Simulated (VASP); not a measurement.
Input of a VASP 6.6.1 run:

Contents of INCAR:

```
PREC = Accurate
ENCUT = 600
EDIFF = 1E-6
ISMEAR = 0
SIGMA = 0.02
LREAL = F
LASPH = T
NELM = 60
ALGO = Normal
ISIF = 4
LWAVE = F
LCHARG = F
GGA = PS
IBRION = 2
NSW = 50
EDIFFG = -0.01
KPAR = 4
```

Contents of KPOINTS:

```
regular mesh
0
Gamma
  6 6 6
```

The input POSCAR:

```
AlIn2N3
1.0
    4.9924734116     -2.8718679560      0.0000000000
    4.9924734116      2.8718679560      0.0000000000
    0.0000000000      0.0000000000      5.3299707068
Al In N
2 4 6
Direct
    0.3403616035      0.6596383965      0.9892243450
    0.6596383965      0.3403616035      0.4892243450
    0.9877343809      0.3360366996      0.9869959248
    0.6639633004      0.0122656191      0.9869959248
    0.0122656191      0.6639633004      0.4869959248
    0.3360366996      0.9877343809      0.4869959248
    0.9709097124      0.3323758094      0.3852581055
    0.6676241906      0.0290902876      0.3852581055
    0.0290902876      0.6676241906      0.8852581055
    0.3323758094      0.9709097124      0.8852581055
    0.3676963834      0.6323036166      0.3382675946
    0.6323036166      0.3676963834      0.8382675946
```

Potentials or basis: VASP PAW PBE potentials, release 64 (Al, In_d, N).

Run with:

```console
$ cat potpaw_PBE.64/Al/POTCAR potpaw_PBE.64/In_d/POTCAR potpaw_PBE.64/N/POTCAR > POTCAR
$ mpirun -np 4 vasp_std > vasp.out
```

(1) Estimate the band gap on the k mesh.

Answers

(1) 1.22 eV.

Caveat: spin-orbit coupling is left out, which moves the levels of the heavy elements.

The PBEsol cell relaxation behind this (12 atoms in its input) needed 14 min of wall time on 4 MPI ranks of virtual AMD Turin. The host was shared with other jobs.
